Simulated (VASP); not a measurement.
# CuI (F-43m) in VASP: a series of runs, part 2 of 2

VASP 6.6.1.

**4. Elastic constants, PBEsol**

This run uses another cell than the first one, of 25.26 Å³/atom.

INCAR reads:

```
SYSTEM = CuI
ALGO = Normal
EDIFF = 1E-8
ENCUT = 600
GGA = PS
IBRION = 6
ISIF = 3
ISMEAR = 0
LASPH = .TRUE.
LCHARG = .FALSE.
LREAL = .FALSE.
LWAVE = .FALSE.
NELM = 60
NFREE = 2
NSW = 1
POTIM = 0.015
PREC = Accurate
SIGMA = 0.01
```

KPOINTS reads:

```
k-points
0
G
  6 6 6
  0 0 0
```

POSCAR reads:

```
CuI
1.0
    0.0000000000      2.9340139280      2.9340139280
    2.9340139280      0.0000000000      2.9340139280
    2.9340139280      2.9340139280      0.0000000000
Cu I
1 1
Direct
    0.7500000000      0.7500000000      0.7500000000
    0.0000000000      0.0000000000      0.0000000000
```

Potentials or basis: VASP PAW PBE potentials, release 64 (Cu, I).

Command:

```console
$ cat potpaw_PBE.64/Cu/POTCAR potpaw_PBE.64/I/POTCAR > POTCAR
$ mpirun -np 1 vasp_std > vasp.out
```

OUTCAR:

```text
SYSTEM = CuI
   EDIFF = 1E-8
   ENCUT = 600
   GGA = PS
   IBRION = 6
   ISIF = 3
   ISMEAR = 0
   LASPH = .TRUE.
   LREAL = .FALSE.
   NELM = 60
   NFREE = 2
   NSW = 1
   POTIM = 0.015
   PREC = Accurate

 ion  position               nearest neighbor table
   1  0.750  0.750  0.750-   2 2.54   2 2.54   2 2.54   2 2.54
   2  0.000  0.000  0.000-   1 2.54   1 2.54   1 2.54   1 2.54

  LATTYP: Found a face centered cubic cell.
 ALAT       =     5.8680278560

  Lattice vectors:

 A1 = (   0.0000000000,   2.9340139280,   2.9340139280)
 A2 = (   2.9340139280,   0.0000000000,   2.9340139280)
 A3 = (   2.9340139280,   2.9340139280,   0.0000000000)
[... 799 lines left out ...]
          X           Y           Z          XY          YZ          ZX
  --------------------------------------------------------------------------------
  x     0.00000     0.00000     0.00000     0.00000     5.79574     0.00000
  y    -0.00000     0.00000    -0.00000     0.00000     0.00000     5.79574
  z     0.00000     0.00000     0.00000     5.79574     0.00000     0.00000

 INTERNAL STRAIN TENSOR FOR ION    2 for displacements in x,y,z  (eV/Angst):
          X           Y           Z          XY          YZ          ZX
  --------------------------------------------------------------------------------
  x    -0.00000     0.00000     0.00000     0.00000    -5.79035     0.00000
  y    -0.00000     0.00000    -0.00000     0.00000     0.00000    -5.79035
  z     0.00000     0.00000    -0.00000    -5.79035     0.00000     0.00000

 Eigenvectors and eigenvalues of the dynamical matrix
 ----------------------------------------------------

   1 f  =    4.772639 THz    29.987375 2PiTHz  159.198101 cm-1    19.738040 meV
             X         Y         Z           dx          dy          dz
      4.401021  4.401021  4.401021     0.000000    0.816392    0.000000
      0.000000  0.000000  0.000000     0.000000   -0.577499    0.000000
[... 21 lines left out ...]
   6 f/i=    0.000798 THz     0.005015 2PiTHz    0.026623 cm-1     0.003301 meV
             X         Y         Z           dx          dy          dz
      4.401021  4.401021  4.401021    -0.471661    0.329004    0.052886
      0.000000  0.000000  0.000000    -0.666772    0.465103    0.074764

--------------------------------------------------------------------------------------------------------

 ELASTIC MODULI CONTR FROM IONIC RELAXATION (kBar)
 Direction    XX          YY          ZZ          XY          YZ          ZX
 --------------------------------------------------------------------------------
 XX          -0.0000     -0.0000     -0.0000     -0.0000     -0.0000      0.0000
 YY          -0.0000     -0.0000     -0.0000     -0.0000     -0.0000      0.0000
 ZZ          -0.0000     -0.0000     -0.0000     -0.0000     -0.0000      0.0000
 XY          -0.0000     -0.0000     -0.0000   -269.7498      0.0000      0.0000
 YZ          -0.0000     -0.0000     -0.0000      0.0000   -269.7498      0.0000
 ZX           0.0000      0.0000      0.0000      0.0000      0.0000   -269.7498
 --------------------------------------------------------------------------------

 TOTAL ELASTIC MODULI (kBar)
 Direction    XX          YY          ZZ          XY          YZ          ZX
 --------------------------------------------------------------------------------
 XX         694.5774    515.7837    515.7837      0.0000     -0.0000     -0.0000
 YY         515.7837    694.5774    515.7837     -0.0000     -0.0000      0.0000
 ZZ         515.7837    515.7837    694.5774     -0.0000      0.0000      0.0000
 XY           0.0000     -0.0000     -0.0000    232.3268      0.0000      0.0000
 YZ          -0.0000     -0.0000      0.0000      0.0000    232.3268      0.0000
 ZX          -0.0000      0.0000      0.0000      0.0000      0.0000    232.3268
 --------------------------------------------------------------------------------
```

Wall time 6.4 min (1 thread of AMD EPYC 9R45 (Zen 5), shared host); peak memory 0.25 GiB.

What came out:

- Elastic constants C11, C12, C44: 72, 54, 23 GPa
- Voigt bulk modulus: 60 GPa
- Highest phonon frequency at Γ, LO-TO splitting left out: 159 cm⁻¹

Phonon frequencies in cm⁻¹ (negative: imaginary):
| q point | frequencies |
| --- | --- |
| (0.000, 0.000, 0.000) | 0 0 0 159 159 159 |

Elastic tensor in Voigt notation (GPa, in the Cartesian axes of the cell as first typed):
```
72 54 54  0  0  0
54 72 54  0  0  0
54 54 72  0  0  0
 0  0  0 23  0  0
 0  0  0  0 23  0
 0  0  0  0  0 23
```

Clamped-ion elastic tensor (GPa):
```
72 54 54  0  0  0
54 72 54  0  0  0
54 54 72  0  0  0
 0  0  0 50  0  0
 0  0  0  0 50  0
 0  0  0  0  0 50
```

Note on the elastic constants: the cell is under a pressure of 2.2 GPa, the mean of the first three numbers on OUTCAR's first "in kB" line. VASP's IBRION = 6 tables leave the pressure out of the nine constants of the upper-left block (C11, C12, …, C33). This is a convention, and it matters only for a stressed cell: the moduli and the test of stability need the slopes of stress against strain, which include it. So 2.2 GPa was added to those nine, and the others, such as C44, are unchanged. That makes C11 72 GPa in place of 69, and the Voigt bulk modulus 60 GPa in place of 58. The table in the OUTCAR excerpt is as VASP printed it.

Caveat: the cell is under stress, which shifts elastic constants; the PAW data sets were made with another functional, which shifts forces and pressure a little; spin-orbit coupling is left out, which moves the levels of the heavy elements.

**5. Elastic constants, PBEsol**

This run uses another cell than the first one, of 25.70 Å³/atom.

INCAR reads:

```
SYSTEM = CuI
  PREC = Accurate
  ENCUT = 600
  EDIFF = 1E-8
  ISMEAR = 0
  SIGMA = 0.01
  LREAL = .False.
  LASPH = .True.
  NELM = 100
  ALGO = Normal
  ISIF = 3
  LWAVE = .False.
  LCHARG = .False.
  GGA = PS
  IBRION = 6
  NFREE = 2
  POTIM = 0.015
  NSW = 1
```

KPOINTS reads:

```
Automatic mesh
0
Gamma
  6 6 6
  0 0 0
```

POSCAR reads:

```
CuI
1.0
    0.0000000000      2.9511667691      2.9511667691
    2.9511667691      0.0000000000      2.9511667691
    2.9511667691      2.9511667691      0.0000000000
Cu I
1 1
Direct
    0.7500000000      0.7500000000      0.7500000000
    0.0000000000      0.0000000000      0.0000000000
```

Command:

```console
$ cat potpaw_PBE.64/Cu/POTCAR potpaw_PBE.64/I/POTCAR > POTCAR
$ mpirun -np 1 vasp_std > vasp.out
```

It took 6.8 min on 1 thread of AMD EPYC 9R45 (Zen 5), shared host; peak memory 0.24 GiB.

It converged, with:

```
Elastic constants C11, C12, C44                         : 67, 48, 23 GPa
Voigt bulk modulus                                      : 55 GPa
Highest phonon frequency at Γ, LO-TO splitting left out : 152 cm⁻¹
```

Phonon frequencies in cm⁻¹ (negative: imaginary):
```csv
q point,frequencies
"(0.000, 0.000, 0.000)",0 0 0 152 152 152
```

Elastic tensor in Voigt notation (GPa, in the Cartesian axes of the cell as first typed):
```
67 48 48  0  0  0
48 67 48  0  0  0
48 48 67  0  0  0
 0  0  0 23  0  0
 0  0  0  0 23  0
 0  0  0  0  0 23
```

Clamped-ion elastic tensor (GPa):
```
67 48 48  0  0  0
48 67 48  0  0  0
48 48 67  0  0  0
 0  0  0 46  0  0
 0  0  0  0 46  0
 0  0  0  0  0 46
```

Note on the elastic constants: here the cell is under a pressure of 1.1 GPa, so 1.1 GPa was added to the nine constants of the upper-left block (C11, C12, …, C33). That makes C11 67 GPa in place of 66, and the Voigt bulk modulus 55 GPa in place of 53.

Caveat: the cell is under stress, which shifts elastic constants; the PAW data sets were made with another functional, which shifts forces and pressure a little; spin-orbit coupling is left out, which moves the levels of the heavy elements.
